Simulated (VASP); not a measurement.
# Cd (Im-3m) in VASP: settings compared

The runs below take Cd through relaxation of cell and atoms, single point, with PBE+D4, HSE06, PBE0.

Everything below comes from runs of VASP 6.6.1. Logs are shortened: lines on timing, memory, paths and dates and some standing lists are left out, and cuts for length are marked.

### 1 The cell of the first run

Symmetry: Im-3m, No. 229, cubic system. Conventional cell: a = 3.569 Å, b = 3.569 Å, c = 3.569 Å, α = 90.00°, β = 90.00°, γ = 90.00°. Cd (site symmetry m-3m) has 14 Cd at 3.09 to 3.57 Å within 4.1 Å.

This isn't the form of Cd at room conditions, which is hcp.

### 2 Relaxation of cell and atoms, PBE+D4

INCAR

```
SYSTEM = Cd
PREC     = Accurate       ! precision mode
ENCUT    = 600            ! plane-wave cutoff, eV
EDIFF    = 1E-7           ! SCF threshold, eV
ISMEAR   = -1             ! smearing method
SIGMA    = 0.05           ! smearing width, eV
LREAL    = .FALSE.        ! projectors in reciprocal space
LASPH    = .TRUE.         ! aspherical terms in the spheres
NELM     = 60             ! most SCF steps
ALGO     = Fast           ! electronic algorithm
ISIF     = 3              ! what is computed and relaxed
LWAVE    = .FALSE.        ! write WAVECAR
LCHARG   = .FALSE.        ! write CHGCAR
GGA      = PE             ! functional
IVDW     = 13             ! dispersion correction
IBRION   = 2              ! ionic algorithm
NSW      = 60             ! ionic steps
EDIFFG   = -0.01          ! ionic threshold
```

KPOINTS

```
regular mesh
0
G
  10 10 10
  0 0 0
```

POSCAR

```
Cd
1.0
   -1.7843220000      1.7843220000      1.7843220000
    1.7843220000     -1.7843220000      1.7843220000
    1.7843220000      1.7843220000     -1.7843220000
Cd
1
Direct
    0.0000000000      0.0000000000      0.0000000000
```

Potentials or basis: VASP PAW PBE potentials, release 64 (Cd).

Launch:

```
cat potpaw_PBE.64/Cd/POTCAR > POTCAR
mpirun -np 1 vasp_std > vasp.out
```

OUTCAR:

```text
SYSTEM = Cd
   PREC = Accurate
   ENCUT = 600
   EDIFF = 1E-7
   ISMEAR = -1
   LREAL = .FALSE.
   LASPH = .TRUE.
   NELM = 60
   ISIF = 3
   GGA = PE
   IVDW = 13
   IBRION = 2
   NSW = 60
   EDIFFG = -0.01

 ion  position               nearest neighbor table
   1  0.000  0.000  0.000-

  LATTYP: Found a body centered cubic cell.
 ALAT       =     3.5686440000

  Lattice vectors:

 A1 = (  -1.7843220000,   1.7843220000,   1.7843220000)
 A2 = (   1.7843220000,  -1.7843220000,   1.7843220000)
 A3 = (   1.7843220000,   1.7843220000,  -1.7843220000)

Analysis of symmetry for initial positions (statically):
=====================================================================
 Subroutine PRICEL returns:
 Original cell was already a primitive cell.

 Routine SETGRP: Setting up the symmetry group for a
 body centered cubic supercell.

 Subroutine GETGRP returns: Found 48 space group operations
 (whereof 48 operations were pure point group operations)
 out of a pool of 48 trial point group operations.

The static configuration has the point symmetry O_h .

Analysis of symmetry for dynamics (positions and initial velocities):
=====================================================================
 Subroutine PRICEL returns:
 Original cell was already a primitive cell.

 Routine SETGRP: Setting up the symmetry group for a
 body centered cubic supercell.

 Subroutine GETGRP returns: Found 48 space group operations
 (whereof 48 operations were pure point group operations)
 out of a pool of 48 trial point group operations.

The dynamic configuration has the point symmetry O_h .

 Subroutine INISYM returns: Found 48 space group operations
 (whereof 48 operations are pure point group operations),
 and found     1 'primitive' translations

----------------------------------------------------------------------------------------

                                     Primitive cell

  volume of cell :      22.7237

  direct lattice vectors                    reciprocal lattice vectors
    -1.784322000  1.784322000  1.784322000     0.000000000  0.280218481  0.280218481
     1.784322000 -1.784322000  1.784322000     0.280218481  0.000000000  0.280218481
     1.784322000  1.784322000 -1.784322000     0.280218481  0.280218481  0.000000000

  length of vectors
     3.090536361  3.090536361  3.090536361     0.396288776  0.396288776  0.396288776

  position of ions in fractional coordinates (direct lattice)
     0.000000000  0.000000000  0.000000000

  ion indices of the primitive-cell ions
   primitive index   ion index
                 1           1

[... 68 lines left out ...]
   LASPH  =      T    aspherical Exc in radial PAW
   ENCUT  =  600.0 eV  44.10 Ry    6.64 a.u.   6.17  6.17  6.17*2*pi/ulx,y,z
   NELM   =     60;   NELMIN=  2; NELMDL= -5     # of ELM steps
   EDIFF  = 0.1E-06   stopping-criterion for ELM
   LREAL  =      F    real-space projection
   EDIFFG = -.1E-01   stopping-criterion for IOM
   NSW    =     60    number of steps for IOM
   IBRION =      2    ionic relax: 0-MD 1-quasi-New 2-CG
   NFREE  =      1    steps in history (QN), initial steepest desc. (CG)
   ISIF   =      3    stress and relaxation
   ISYM   =      2    0-nonsym 1-usesym 2-fastsym
   POTIM  = 0.5000    time-step for ionic-motion
   TEBEG  =    0.0;   TEEND  =   0.0 temperature during run
   PSTRESS=    0.0 pullay stress
   NELECT =      12.0000    total number of electrons
   NUPDOWN=      -1.0000    fix difference up-down
   EMIN   =  10.00;   EMAX   =-10.00  energy-range for DOS
   EFERMI =   0.00;   METHOD = LEGACY
   ISMEAR =    -1;   SIGMA  =   0.05  broadening in eV -4-tet -1-fermi 0-gaus
   EFERMI_NEDOS =   21; number of points for ismear=-14 and -15
   IALGO  =     68    algorithm
   IMIX   =      4    mixing-type and parameters
     AMIX     =   0.40;   BMIX     =  1.00
     AMIX_MAG =   1.60;   BMIX_MAG =  1.00
  volume/ion in A,a.u.               =      22.72       153.35
  Fermi-wavevector in a.u.,A,eV,Ry     =   1.323250  2.500581 23.823686  1.750992
  Thomas-Fermi vector in A             =   2.452872
   LORBIT       =      0    0 simple, 1 ext, 2 COOP (PROOUT), +10 PAW based schemes
   GGA     = PE    functional components
   LHFCALC =     F    Hartree Fock is set to
   AEXX    =    0.0000 exact exchange contribution
   IVDW    =    13    specifies the selected vdW correction
   LEPSILON=     F    determine dielectric tensor
   LRPA    =     F    only Hartree local field effects (RPA)
 conjugate gradient relaxation of ions
 non-spin polarized calculation
 RMM-DIIS sequential band-by-band and
  energy-cutoff  :      600.00
  volume of cell :       22.72
 maximum number of plane-waves:       771
 NGX is ok and might be reduce to    28

--------------------------------------- Ionic step        1  -------------------------------------------

 number of electron      11.9999997 magnetization

 Free energy of the ion-electron system (eV)
  ---------------------------------------------------
  ext. energy  EPLUGINS =         0.00000000
  ---------------------------------------------------
  free energy    TOTEN  =        -0.69331766 eV

  energy without entropy =       -0.68739661  energy(sigma->0) =       -0.69035714

------------------------ aborting loop because EDIFF is reached ----------------------------------------

  DFT-D4 for vdW energy calculation

  Edisp (eV):   -0.38805
[... 69 lines left out ...]
--------------------------------------- Ionic step        3  -------------------------------------------

 number of electron      12.0000000 magnetization

 Free energy of the ion-electron system (eV)
  ---------------------------------------------------
  ext. energy  EPLUGINS =         0.00000000
  ---------------------------------------------------
  free energy    TOTEN  =        -0.68443625 eV

  energy without entropy =       -0.67908387  energy(sigma->0) =       -0.68176006

 E-fermi :   3.0045     XC(G=0): -10.9466

 val. band max:        2.9883492998   @ k =  -0.4000   0.4000   0.4000
 cond. band min:       3.0071487666   @ k =  -0.4000  -0.4000   0.1000
 fundamental gap:      0.0187994668
 Fermi energy:         3.0044520118

 k-point     1 :       0.0000    0.0000    0.0000
  band No.  band energies     occupation
      1      -6.4169      2.00000
      2      -6.4169      2.00000
      3      -6.4169      2.00000
      4      -5.9424      2.00000
      5      -5.7765      2.00000
      6      -5.7765      2.00000
      7      18.3433      0.00000
      8      18.3433      0.00000
      9      18.3433      0.00000
     10      19.1551      0.00000
[... 287 lines left out ...]
 k-point    24 :      -0.3000    0.3000    0.1000
  band No.  band energies     occupation
      1      -6.5444      2.00000
      2      -6.5315      2.00000
      3      -5.9817      2.00000
      4      -5.8315      2.00000
      5      -5.7577      2.00000
      6      -2.9906      2.00000
      7       8.1379      0.00000
      8      12.5756      0.00000
      9      13.3152      0.00000
     10      17.5240      0.00000

 [... further k-points ...]

------------------------ aborting loop because EDIFF is reached ----------------------------------------

  DFT-D4 for vdW energy calculation

  Edisp (eV):   -0.39983
[... 24 lines left out ...]
  FREE ENERGIE OF THE ION-ELECTRON SYSTEM (eV)
  ---------------------------------------------------
  free  energy   TOTEN  =        -1.0842637205 eV

  energy  without entropy=       -1.0789113347  energy(sigma->0) =       -1.08158753

 reached required accuracy - stopping structural energy minimisation
```

OSZICAR:

```text
N       E                     dE             d eps       ncg     rms          rms(c)
DAV:   1     0.687564452488E+02    0.68756E+02   -0.76568E+03  1020   0.133E+03
DAV:   2     0.395174338990E+00   -0.68361E+02   -0.65244E+02   966   0.265E+02
DAV:   3    -0.732194414143E+00   -0.11274E+01   -0.11267E+01  1088   0.410E+01
DAV:   4    -0.733629822685E+00   -0.14354E-02   -0.14354E-02  1068   0.135E+00
[... 22 lines left out ...]
RMM:   3    -0.684490005309E+00    0.38851E-03   -0.70225E-04   940   0.302E-01    0.142E-01
RMM:   4    -0.684434866998E+00    0.55138E-04   -0.60325E-05   940   0.925E-02    0.487E-03
RMM:   5    -0.684435528300E+00   -0.66130E-06   -0.31034E-06   934   0.167E-02    0.330E-03
RMM:   6    -0.684436340498E+00   -0.81220E-06   -0.66773E-07   835   0.106E-02    0.230E-03
RMM:   7    -0.684436252302E+00    0.88196E-07   -0.15398E-07   611   0.466E-03
   3 F= -.10842637E+01 E0= -.10815875E+01  d E =-.289463E-02
```

Wall time 22 s (1 thread of Intel Xeon Platinum 8488C (Sapphire Rapids), shared host); peak memory 0.17 GiB.

Results:

| Property | Result |
| --- | --- |
| Free energy | -1.0843 eV |
| Relaxed volume | 22.00 Å³/atom |
| Relaxed cell | a = 3.058 Å, b = 3.058 Å, c = 3.058 Å, α = 109.47°, β = 109.47°, γ = 109.47° |
| Space group after relaxing (to 0.1 Å) | Im-3m (No. 229) |
| Energy gained by relaxing | 2.9 meV/atom |
| Ionic steps | 3 |
| Pressure after relaxing | 0.0 GPa |
| Band gap on the k mesh | zero (bands 6 and 7 overlap by 4.36 eV) |
| Dispersion energy per atom | -0.400 eV |

The path:
| step | energy change (eV) | largest force (eV/Å) | pressure (GPa) | volume (Å³) |
| --- | --- | --- | --- | --- |
| 1 | 0.0000 | 0.0000 | -1.24 | 22.72 |
| 2 | -0.0028 | 0.0000 | -0.28 | 22.15 |
| 3 | -0.0029 | 0.0000 | 0.03 | 22.00 |

Final structure:
```
Cd
1.0
    -1.76526    1.76526    1.76526
     1.76526   -1.76526    1.76526
     1.76526    1.76526   -1.76526
Cd
1
Direct
  0.00000 0.00000 0.00000
```

### 3 Single point, HSE06

POSCAR is that of step 2.

INCAR.step1

```
SYSTEM = Cd
ALGO     = Normal         ! electronic algorithm
EDIFF    = 1E-5           ! SCF threshold, eV
ENCUT    = 520            ! plane-wave cutoff, eV
GGA      = PE             ! functional
ISIF     = 2              ! what is computed and relaxed
ISMEAR   = -1             ! smearing method
LASPH    = .TRUE.         ! aspherical terms in the spheres
LCHARG   = .FALSE.        ! write CHGCAR
LREAL    = .FALSE.        ! projectors in reciprocal space
LWAVE    = .TRUE.         ! write WAVECAR
NBANDS   = 12             ! bands
NELM     = 60             ! most SCF steps
PREC     = Accurate       ! precision mode
SIGMA    = 0.05           ! smearing width, eV
```

INCAR.step2

```
SYSTEM = Cd
ALGO     = Normal         ! electronic algorithm
EDIFF    = 1E-6           ! SCF threshold, eV
ENCUT    = 520            ! plane-wave cutoff, eV
GGA      = PE             ! functional
HFSCREEN = 0.2079         ! screening, 1/A
ISIF     = 2              ! what is computed and relaxed
ISMEAR   = -1             ! smearing method
ISTART   = 1            
LASPH    = .TRUE.         ! aspherical terms in the spheres
LCHARG   = .FALSE.        ! write CHGCAR
LHFCALC  = .TRUE.         ! exact exchange
LREAL    = .FALSE.        ! projectors in reciprocal space
LWAVE    = .FALSE.        ! write WAVECAR
NBANDS   = 12             ! bands
NELM     = 60             ! most SCF steps
PREC     = Accurate       ! precision mode
PRECFOCK = Normal       
SIGMA    = 0.05           ! smearing width, eV
```

KPOINTS

```
k-points
0
G
  6 6 6
  0 0 0
```

Potentials or basis: VASP PAW PBE potentials, release 64 (Cd).

Launch:

```
cat potpaw_PBE.64/Cd/POTCAR > POTCAR
cp INCAR.step1 INCAR
mpirun -np 1 vasp_std > vasp.out
cp INCAR.step2 INCAR
mpirun -np 1 vasp_std > vasp.out
```

Run time: 6.6 min. Hardware: 1 thread of Intel Xeon Platinum 8488C (Sapphire Rapids), shared host; peak memory 0.24 GiB.

It converged, with:

```yaml
Free_energy: -0.8357 eV
Pressure: -0.2 GPa
Band_gap_on_the_k_mesh: zero (bands 6 and 7 overlap by 4.84 eV)
```

Levels at points of the mesh, in eV from the Fermi level:
```csv
k point,band 2,band 3,band 4,band 5,band 6,band 7,band 8,band 9,band 10,band 11
"(0.00, 0.00, 0.00)",-11.05,-11.05,-10.43,-10.43,-9.82,15.96,15.96,15.96,16.96,16.96
"(0.50, 0.00, 0.00)",-11.35,-10.46,-10.41,-9.99,-2.42,-1.12,9.91,10.50,14.02,14.73
"(0.50, 0.50, 0.50)",-11.51,-10.09,-10.09,-10.09,3.72,3.72,3.72,6.30,8.19,8.19
```

Caveat: the k points lie up to 0.41 Å⁻¹ apart, too coarse for converged energies and pressures of a metal; the PAW data sets were made with another functional, which shifts forces and pressure a little.

### 4 Single point, PBE0

POSCAR is that of step 3.

INCAR.step1

```
PREC = Accurate ; ENCUT = 520
EDIFF = 1E-5 ; ISMEAR = -1
SIGMA = 0.05 ; LREAL = False
LASPH = True ; NELM = 80
ALGO = Normal ; ISIF = 2
LWAVE = True ; LCHARG = False
GGA = PE ; NBANDS = 12
```

INCAR.step2

```
PREC = Accurate ; ENCUT = 520
EDIFF = 1E-6 ; ISMEAR = -1
SIGMA = 0.05 ; LREAL = False
LASPH = True ; NELM = 80
ALGO = Normal ; ISIF = 2
LWAVE = False ; LCHARG = False
GGA = PE ; LHFCALC = True
AEXX = 0.25 ; PRECFOCK = Normal
ISTART = 1 ; NBANDS = 12
```

KPOINTS

```
regular mesh
0
Gamma
  6 6 6
```

Launch:

```
cat potpaw_PBE.64/Cd/POTCAR > POTCAR
cp INCAR.step1 INCAR
mpirun -np 1 vasp_std > vasp.out
cp INCAR.step2 INCAR
mpirun -np 1 vasp_std > vasp.out
```

Wall time 6.9 min (1 thread of Intel Xeon Platinum 8488C (Sapphire Rapids), shared host); peak memory 0.15 GiB.

Results (log left out):

```
Free energy            : -0.8557 eV
Pressure               : 1.5 GPa
Band gap on the k mesh : zero (bands 6 and 7 overlap by 5.55 eV)
```

Levels at points of the mesh, in eV from the Fermi level:
```csv
k point,band 2,band 3,band 4,band 5,band 6,band 7,band 8,band 9,band 10,band 11
"(0.00, 0.00, 0.00)",-11.43,-11.43,-10.81,-10.81,-10.27,16.34,16.34,16.34,17.36,17.36
"(0.50, 0.00, 0.00)",-11.74,-10.84,-10.79,-10.37,-2.74,-1.46,10.30,10.89,14.42,15.12
"(0.50, 0.50, 0.50)",-11.90,-10.47,-10.47,-10.47,4.09,4.09,4.09,6.68,8.58,8.58
```

Caveat: the k points lie up to 0.41 Å⁻¹ apart, too coarse for converged energies and pressures of a metal; the PAW data sets were made with another functional, which shifts forces and pressure a little.

### 5 Summary

| task | level | cell | k mesh | cutoff (eV) | grid for exact exchange (PRECFOCK) | share of exact exchange | screening parameter | gap on the mesh (eV) | pressure (GPa) |
| --- | --- | --- | --- | --- | --- | --- | --- | --- | --- |
| relaxation of cell and atoms | PBE+D4 | relaxed | 10 × 10 × 10 | 600 | - | - | - | none | 0.0 |
| single point | HSE06 | as given | 6 × 6 × 6 | 520 | Normal | 0.25 | 0.2079 1/Å | none | -0.2 |
| single point | PBE0 | as given | 6 × 6 × 6 | 520 | Normal | 0.25 | - | none | 1.5 |

Alike in all rows: potentials or basis VASP PAW PBE potentials, release 64 (Cd); no spin polarisation; smearing fermi-dirac 0.05 eV.

Caveats: some runs use coarse meshes; the PAW data sets were made with another functional, which shifts forces and pressure a little (at least some runs).

Total energies depend on the potentials used, so only differences within one code and one set of settings carry meaning.

The gap in the log of VASP goes by the Fermi energy; the results here count the filled bands.